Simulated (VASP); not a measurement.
A run of VASP 6.6.1 is set up as follows.

File INCAR:

```
SYSTEM = BaTe
  PREC = Accurate
  ENCUT = 500
  EDIFF = 1E-6
  ISMEAR = 0
  SIGMA = 0.1
  LREAL = .FALSE.
  LASPH = .TRUE.
  NELM = 120
  ALGO = Normal
  ISIF = 2
  LWAVE = .FALSE.
  LCHARG = .FALSE.
  GGA = PS
  NBANDS = 15
  GGA_COMPAT = .FALSE.
```

File KPOINTS:

```
regular mesh
0
G
  4 4 4
  0 0 0
```

The input POSCAR:

```
BaTe
1.0
    0.0000000000      3.6056210077      3.6056210077
    3.6056210077      0.0000000000      3.6056210077
    3.6056210077      3.6056210077      0.0000000000
Ba Te
1 1
Direct
    0.0000000000      0.0000000000      0.0000000000
    0.5000000000      0.5000000000      0.5000000000
```

Potentials or basis: VASP PAW PBE potentials, release 64 (Ba_sv, Te).

Run with:

```sh
$ cat potpaw_PBE.64/Ba_sv/POTCAR potpaw_PBE.64/Te/POTCAR > POTCAR
$ mpirun -np 1 vasp_std > vasp.out
```

(1) What does it give for the band gap on the k mesh?

(2) What does it give for the pressure?

## Answers

(1) 1.60 eV, indirect (least direct gap 1.99 eV).

(2) -2.5 GPa.

Caveat: the PAW data sets were made with another functional, which shifts forces and pressure a little; spin-orbit coupling is left out, which moves the levels of the heavy elements.

Time and hardware: the PBEsol single point behind this (2 atoms in its input) needed 16 s of wall time on one MPI rank of Intel Xeon Platinum 8259CL (Skylake/Cascade Lake). The host was shared, so the time is rough.
